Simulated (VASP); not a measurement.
# AcAs (P6_3/mmc) in VASP: further runs

The runs below take AcAs through single point, relaxation of shape and atoms at fixed volume, with PBEsol.

Program: VASP 6.6.1. These are calculated values, not measurements. Logs are shortened: lines on timing, memory, paths and dates and some standing lists are left out, and cuts for length are marked.

**1. The cell of the first run**

The structure is hexagonal, space group P6_3/mmc (No. 194). Conventional cell: a = 4.371 Å, b = 4.371 Å, c = 7.645 Å, α = 90.00°, β = 90.00°, γ = 120.00°. Ac (site symmetry -6m2) has 6 As at 3.17 Å within 4.2 Å. As (site symmetry -3m) has 6 Ac at 3.17 Å and 2 As at 3.82 Å within 4.2 Å.

**2. Single point, PBEsol**

INCAR reads:

```
  PREC = Accurate
  ENCUT = 520
  EDIFF = 1E-6
  ISMEAR = 0
  SIGMA = 0.05
  LREAL = F
  LASPH = T
  NELM = 100
  ALGO = Normal
  ISIF = 2
  LWAVE = F
  LCHARG = F
  GGA = PS
  NBANDS = 24
```

KPOINTS reads:

```
regular mesh
0
Gamma
  8 8 4
```

POSCAR reads:

```
AcAs
1.0
    4.3711362094      0.0000000000      0.0000000000
   -2.1855681047      3.7855150007      0.0000000000
    0.0000000000      0.0000000000      7.6453851519
Ac As
2 2
Direct
    0.3333333333      0.6666666667      0.2500000000
    0.6666666667      0.3333333333      0.7500000000
    0.0000000000      0.0000000000      0.0000000000
    0.0000000000      0.0000000000      0.5000000000
```

Potentials or basis: VASP PAW PBE potentials, release 64 (Ac, As).

Launch:

```sh
> cat potpaw_PBE.64/Ac/POTCAR potpaw_PBE.64/As/POTCAR > POTCAR
> mpirun -np 1 vasp_std > vasp.out
```

OUTCAR:

```text
PREC = Accurate
   ENCUT = 520
   EDIFF = 1E-6
   ISMEAR = 0
   LREAL = F
   LASPH = T
   NELM = 100
   ISIF = 2
   GGA = PS

 ion  position               nearest neighbor table
   1  0.333  0.667  0.250-   3 3.17   4 3.17   3 3.17   4 3.17   3 3.17   4 3.17
   2  0.667  0.333  0.750-   3 3.17   4 3.17   3 3.17   4 3.17   3 3.17   4 3.17
   3  0.000  0.000  0.000-   1 3.17   2 3.17   1 3.17   2 3.17   2 3.17   1 3.17
   4  0.000  0.000  0.500-   1 3.17   2 3.17   1 3.17   2 3.17   2 3.17   1 3.17

  LATTYP: Found a hexagonal cell.
 ALAT       =     4.3711362094
 C/A-ratio  =     1.7490612934

  Lattice vectors:

 A1 = (   4.3711362094,   0.0000000000,   0.0000000000)
 A2 = (  -2.1855681047,   3.7855150007,   0.0000000000)
 A3 = (   0.0000000000,   0.0000000000,   7.6453851519)

Analysis of symmetry for initial positions (statically):
=====================================================================
 Subroutine PRICEL returns:
 Original cell was already a primitive cell.

 Routine SETGRP: Setting up the symmetry group for a
 hexagonal supercell.

 Subroutine GETGRP returns: Found 24 space group operations
 (whereof 12 operations were pure point group operations)
 out of a pool of 24 trial point group operations.

The static configuration has the point symmetry D_3d.
 The point group associated with its full space group is D_6h.

Analysis of symmetry for dynamics (positions and initial velocities):
=====================================================================
 Subroutine PRICEL returns:
 Original cell was already a primitive cell.

 Routine SETGRP: Setting up the symmetry group for a
 hexagonal supercell.

 Subroutine GETGRP returns: Found 24 space group operations
 (whereof 12 operations were pure point group operations)
 out of a pool of 24 trial point group operations.

The dynamic configuration has the point symmetry D_3d.
 The point group associated with its full space group is D_6h.

 Subroutine INISYM returns: Found 24 space group operations
 (whereof 12 operations are pure point group operations),
 and found     1 'primitive' translations

----------------------------------------------------------------------------------------

                                     Primitive cell

  volume of cell :     126.5082

  direct lattice vectors                    reciprocal lattice vectors
     4.371136209  0.000000000  0.000000000     0.228773470  0.132082425  0.000000000
    -2.185568105  3.785515001  0.000000000     0.000000000  0.264164849  0.000000000
     0.000000000  0.000000000  7.645385152     0.000000000  0.000000000  0.130797858

  length of vectors
     4.371136209  4.371136209  7.645385152     0.264164849  0.264164849  0.130797858

  position of ions in fractional coordinates (direct lattice)
     0.333333333  0.666666667  0.250000000
     0.666666667  0.333333333  0.750000000
     0.000000000  0.000000000  0.000000000
     0.000000000  0.000000000  0.500000000

  ion indices of the primitive-cell ions
   primitive index   ion index
                 1           1
                 2           2
                 3           3
                 4           4

----------------------------------------------------------------------------------------

 KPOINTS: regular mesh

Automatic generation of k-mesh.
 Grid dimensions read from file:
 generate k-points for:    8    8    4

 Generating k-lattice:

  Cartesian coordinates                     Fractional coordinates (reciprocal lattice)
     0.028596684  0.016510303  0.000000000     0.125000000  0.000000000  0.000000000
     0.000000000  0.033020606  0.000000000     0.000000000  0.125000000  0.000000000
     0.000000000  0.000000000  0.032699464     0.000000000  0.000000000  0.250000000

  Length of vectors
     0.033020606  0.033020606  0.032699464

  Shift w.r.t. Gamma in fractional coordinates (k-lattice)
     0.000000000  0.000000000  0.000000000

 Subroutine IBZKPT returns following result:
 ===========================================

 Found     30 irreducible k-points:

 Following reciprocal coordinates:
            Coordinates               Weight
  0.000000  0.000000  0.000000      1.000000
  0.125000  0.000000  0.000000      6.000000
  0.250000  0.000000  0.000000      6.000000
  0.375000  0.000000  0.000000      6.000000
  0.500000  0.000000  0.000000      3.000000
  0.125000  0.125000  0.000000      6.000000
[... 16 lines left out ...]
  0.250000  0.000000  0.500000      6.000000
  0.375000  0.000000  0.500000      6.000000
 [... further k-points ...]
   k-points           NKPTS =     30   k-points in BZ     NKDIM =     30   number of bands    NBANDS=     24
   number of dos      NEDOS =    301   number of ions     NIONS =      4
   total plane-waves  NPLWV =  77760
   dimension x,y,z NGX =    36 NGY =   36 NGZ =   60
   dimension x,y,z NGXF=    72 NGYF=   72 NGZF=  120
   ions per type =               2   2
   NGX,Y,Z   is equivalent  to a cutoff of  13.69, 13.69, 13.05 a.u.
   NGXF,Y,Z  is equivalent  to a cutoff of  27.38, 27.38, 26.09 a.u.
 SYSTEM =  unknown system
   PREC   = accura    normal or accurate (medium, high low for compatibility)
   ISTART =      0    job   : 0-new  1-cont  2-samecut
   ICHARG =      2    charge: 1-file 2-atom 10-const
   ISPIN  =      1    spin polarized calculation?
   LNONCOLLINEAR =      F non collinear calculations
   LSORBIT =      F    spin-orbit coupling
   LASPH  =      T    aspherical Exc in radial PAW
   ENCUT  =  520.0 eV  38.22 Ry    6.18 a.u.   8.13  8.13 14.22*2*pi/ulx,y,z
   NELM   =    100;   NELMIN=  2; NELMDL= -5     # of ELM steps
   EDIFF  = 0.1E-05   stopping-criterion for ELM
   LREAL  =      F    real-space projection
   EDIFFG = 0.1E-04   stopping-criterion for IOM
   NSW    =      0    number of steps for IOM
   IBRION =     -1    ionic relax: 0-MD 1-quasi-New 2-CG
   NFREE  =      0    steps in history (QN), initial steepest desc. (CG)
   ISIF   =      2    stress and relaxation
   ISYM   =      2    0-nonsym 1-usesym 2-fastsym
   POTIM  = 0.5000    time-step for ionic-motion
   TEBEG  =    0.0;   TEEND  =   0.0 temperature during run
   PSTRESS=    0.0 pullay stress
   NELECT =      32.0000    total number of electrons
   NUPDOWN=      -1.0000    fix difference up-down
   EMIN   =  10.00;   EMAX   =-10.00  energy-range for DOS
[... 5 lines left out ...]
     AMIX     =   0.40;   BMIX     =  1.00
     AMIX_MAG =   1.60;   BMIX_MAG =  1.00
  volume/ion in A,a.u.               =      31.63       213.43
  Fermi-wavevector in a.u.,A,eV,Ry     =   1.035345  1.956519 14.584631  1.071940
  Thomas-Fermi vector in A             =   2.169684
   LORBIT       =      0    0 simple, 1 ext, 2 COOP (PROOUT), +10 PAW based schemes
   GGA     = PS    functional components
   LHFCALC =     F    Hartree Fock is set to
   AEXX    =    0.0000 exact exchange contribution
   IVDW    =     0    specifies the selected vdW correction
   LEPSILON=     F    determine dielectric tensor
   LRPA    =     F    only Hartree local field effects (RPA)
 non-spin polarized calculation
 Gauss-broadening in eV      SIGMA  =   0.05
  energy-cutoff  :      520.00
  volume of cell :      126.51
 maximum number of plane-waves:      3431
 NGX is ok and might be reduce to    36
   NGX = 17   NGY = 17   NGZ = 29

 number of electron      32.0000000 magnetization

 Free energy of the ion-electron system (eV)
  ---------------------------------------------------
  ext. energy  EPLUGINS =         0.00000000
  ---------------------------------------------------
  free energy    TOTEN  =       -24.66294999 eV

  energy without entropy =      -24.66193707  energy(sigma->0) =      -24.66244353

 E-fermi :   5.4945     XC(G=0):  -9.7802

 val. band max:        5.4583618058   @ k =   0.5000   0.0000   0.0000
 cond. band min:       5.5727033115   @ k =   0.1250   0.0000   0.0000
 fundamental gap:      0.1143415057
 Fermi energy:         5.4944765206

 k-point     1 :       0.0000    0.0000    0.0000
  band No.  band energies     occupation
      1     -29.3584      2.00000
      2     -29.3408      2.00000
      3      -9.7409      2.00000
      4      -8.9836      2.00000
      5      -8.9836      2.00000
      6      -8.9743      2.00000
[... 16 lines left out ...]
     23       7.8279      0.00000
     24      10.3741      0.00000

 k-point     2 :       0.1250    0.0000    0.0000
  band No.  band energies     occupation
      1     -29.3547      2.00000
      2     -29.3382      2.00000
      3      -9.6845      2.00000
      4      -9.1107      2.00000
      5      -9.0527      2.00000
      6      -9.0174      2.00000
[... 16 lines left out ...]
     23       8.8290      0.00000
     24       9.7655      0.00000

 k-point     3 :       0.2500    0.0000    0.0000
  band No.  band energies     occupation
      1     -29.3455      2.00000
      2     -29.3324      2.00000
      3      -9.5342      2.00000
      4      -9.4081      2.00000
      5      -9.2448      2.00000
      6      -9.0827      2.00000
[... 16 lines left out ...]
     23       9.4315      0.00000
     24       9.8855      0.00000

 k-point     4 :       0.3750    0.0000    0.0000
  band No.  band energies     occupation
      1     -29.3357      2.00000
      2     -29.3271      2.00000
      3      -9.6664      2.00000
      4      -9.4232      2.00000
      5      -9.3459      2.00000
      6      -9.1411      2.00000
[... 16 lines left out ...]
     23       9.9642      0.00000
     24      10.0202      0.00000

 k-point     5 :       0.5000    0.0000    0.0000
  band No.  band energies     occupation
      1     -29.3311      2.00000
      2     -29.3253      2.00000
      3      -9.7646      2.00000
      4      -9.4940      2.00000
      5      -9.2297      2.00000
      6      -9.1643      2.00000
[... 16 lines left out ...]
     23       9.9912      0.00000
     24      10.1187      0.00000

 k-point     6 :       0.1250    0.1250    0.0000
  band No.  band energies     occupation
      1     -29.3482      2.00000
      2     -29.3340      2.00000
      3      -9.5811      2.00000
      4      -9.3066      2.00000
      5      -9.2057      2.00000
      6      -9.0415      2.00000
[... 16 lines left out ...]
     23       9.3665      0.00000
     24       9.3734      0.00000
[... 379 lines left out ...]
 k-point    21 :       0.0000    0.0000    0.5000
  band No.  band energies     occupation
      1     -29.3496      2.00000
      2     -29.3496      2.00000
      3      -9.3996      2.00000
      4      -9.3996      2.00000
      5      -8.9698      2.00000
      6      -8.9698      2.00000
[... 16 lines left out ...]
     23       8.4750      0.00000
     24       8.4751      0.00000

 k-point    22 :       0.1250    0.0000    0.5000
  band No.  band energies     occupation
      1     -29.3465      2.00000
      2     -29.3465      2.00000
      3      -9.3948      2.00000
      4      -9.3948      2.00000
      5      -9.0455      2.00000
      6      -9.0455      2.00000
[... 16 lines left out ...]
     23       8.9498      0.00000
     24       8.9498      0.00000

 k-point    23 :       0.2500    0.0000    0.5000
  band No.  band energies     occupation
      1     -29.3389      2.00000
      2     -29.3389      2.00000
      3      -9.4572      2.00000
      4      -9.4572      2.00000
      5      -9.1359      2.00000
      6      -9.1359      2.00000
[... 16 lines left out ...]
     23       9.6747      0.00000
     24       9.6747      0.00000

 k-point    24 :       0.3750    0.0000    0.5000
  band No.  band energies     occupation
      1     -29.3314      2.00000
      2     -29.3314      2.00000
      3      -9.6102      2.00000
      4      -9.6102      2.00000
      5      -9.1139      2.00000
      6      -9.1139      2.00000
[... 16 lines left out ...]
     23      10.3359      0.00000
     24      10.3359      0.00000

 [... further k-points ...]

------------------------ aborting loop because EDIFF is reached ----------------------------------------

  FORCE on cell =-STRESS in cart. coord.  units (eV):
  Direction    XX          YY          ZZ          XY          YZ          ZX
  --------------------------------------------------------------------------------------
  -------------------------------------------------------------------------------------
  Total        0.0732727      0.0732727      0.0686330      0.0000000     -0.0000000     -0.0000000
  in kB        0.9279700      0.9279700      0.8692099      0.0000000     -0.0000000     -0.0000000
  external PRESSURE =       0.9083833 kB  Pullay stress =       0.0000000 kB

 VOLUME and BASIS-vectors are now :
 -----------------------------------------------------------------------------
  energy-cutoff  :      520.00
  volume of cell :      126.51
      direct lattice vectors                 reciprocal lattice vectors
     4.371136209  0.000000000  0.000000000     0.228773470  0.132082425  0.000000000
    -2.185568105  3.785515001  0.000000000     0.000000000  0.264164849  0.000000000
     0.000000000  0.000000000  7.645385152     0.000000000  0.000000000  0.130797858

 POSITION                                       TOTAL-FORCE (eV/Angst)
 -----------------------------------------------------------------------------------
     -0.00000      2.52368      1.91135        -0.000000      0.000000      0.000000
      2.18557      1.26184      5.73404         0.000000     -0.000000      0.000000
      0.00000      0.00000      0.00000        -0.000000     -0.000000      0.000000
      0.00000      0.00000      3.82269        -0.000000     -0.000000      0.000000
 -----------------------------------------------------------------------------------
    total drift:                               -0.000000      0.000000     -0.000000

  FREE ENERGIE OF THE ION-ELECTRON SYSTEM (eV)
  ---------------------------------------------------
  free  energy   TOTEN  =       -24.6629499921 eV

  energy  without entropy=      -24.6619370683  energy(sigma->0) =      -24.66244353
```

Wall time 42 s (1 thread of Intel Xeon 6975P-C (Granite Rapids), shared host); peak memory 0.32 GiB.

Results:

| Property | Result |
| --- | --- |
| Free energy | -24.6629 eV |
| Pressure | 0.1 GPa |
| Band gap on the k mesh | zero (bands 16 and 17 overlap by 0.35 eV) |

Caveat: the PAW data sets were made with another functional, which shifts forces and pressure a little; spin-orbit coupling is left out, which moves the levels of the heavy elements.

**3. Single point, PBEsol**

This run uses another cell than the first one, of 35.37 Å³/atom.

INCAR is that of step 2.

KPOINTS reads:

```
Automatic mesh
0
Gamma
  4 4 4
```

POSCAR reads:

```
AcAs
1.0
    4.8939569784      0.0000000000      0.0000000000
   -2.4469784892      4.2382910683      0.0000000000
    0.0000000000      0.0000000000      6.8209778942
Ac As
2 2
Direct
    0.3333333333      0.6666666667      0.2500000000
    0.6666666667      0.3333333333      0.7500000000
    0.0000000000      0.0000000000      0.0000000000
    0.0000000000      0.0000000000      0.5000000000
```

Potentials or basis: VASP PAW PBE potentials, release 64 (Ac, As).

Launch:

```sh
> cat potpaw_PBE.64/Ac/POTCAR potpaw_PBE.64/As/POTCAR > POTCAR
> mpirun -np 1 vasp_std > vasp.out
```

OUTCAR:

```text
PREC = Accurate
   ENCUT = 520
   EDIFF = 1E-6
   ISMEAR = 0
   LREAL = F
   LASPH = T
   NELM = 100
   ISIF = 2
   GGA = PS

 ion  position               nearest neighbor table
   1  0.333  0.667  0.250-   3 3.30   4 3.30   3 3.30   4 3.30   3 3.30   4 3.30
   2  0.667  0.333  0.750-   3 3.30   4 3.30   3 3.30   4 3.30   3 3.30   4 3.30
   3  0.000  0.000  0.000-   1 3.30   2 3.30   1 3.30   2 3.30   2 3.30   1 3.30
   4  0.000  0.000  0.500-   1 3.30   2 3.30   1 3.30   2 3.30   2 3.30   1 3.30

[... 511 lines left out ...]
  Direction    XX          YY          ZZ          XY          YZ          ZX
  --------------------------------------------------------------------------------------
  -------------------------------------------------------------------------------------
  Total       -7.4687721     -7.4687721     -1.4333830      0.0000000     -0.0000000      0.0000000
  in kB      -84.5789369    -84.5789369    -16.2321213      0.0000000     -0.0000000      0.0000000
  external PRESSURE =     -61.7966650 kB  Pullay stress =       0.0000000 kB

 VOLUME and BASIS-vectors are now :
 -----------------------------------------------------------------------------
  energy-cutoff  :      520.00
  volume of cell :      141.48
      direct lattice vectors                 reciprocal lattice vectors
     4.893956978  0.000000000  0.000000000     0.204333631  0.117972077  0.000000000
    -2.446978489  4.238291068  0.000000000     0.000000000  0.235944154  0.000000000
     0.000000000  0.000000000  6.820977894     0.000000000  0.000000000  0.146606545

 POSITION                                       TOTAL-FORCE (eV/Angst)
 -----------------------------------------------------------------------------------
     -0.00000      2.82553      1.70524         0.000000     -0.000000      0.000000
      2.44698      1.41276      5.11573         0.000000      0.000000      0.000000
      0.00000      0.00000      0.00000        -0.000000      0.000000      0.000000
      0.00000      0.00000      3.41049        -0.000000      0.000000      0.000000
 -----------------------------------------------------------------------------------
    total drift:                               -0.000000      0.000000     -0.000000

  FREE ENERGIE OF THE ION-ELECTRON SYSTEM (eV)
  ---------------------------------------------------
  free  energy   TOTEN  =       -23.8940959442 eV

  energy  without entropy=      -23.8940645714  energy(sigma->0) =      -23.89408026
```

Run time: 24 s. Hardware: 1 thread of Intel Xeon 6975P-C (Granite Rapids), shared host; peak memory 0.26 GiB.

What came out:

```
Free energy            : -23.8941 eV
Pressure               : -6.2 GPa
Band gap on the k mesh : 0.25 eV
```

Caveat: the stress differs along the axes, from -8 to -2 GPa; the PAW data sets were made with another functional, which shifts forces and pressure a little; spin-orbit coupling is left out, which moves the levels of the heavy elements. A k mesh can miss the band edges.

(Continued in part 2 of 3.)

The gap in the log of VASP goes by the Fermi energy; the results here count the filled bands.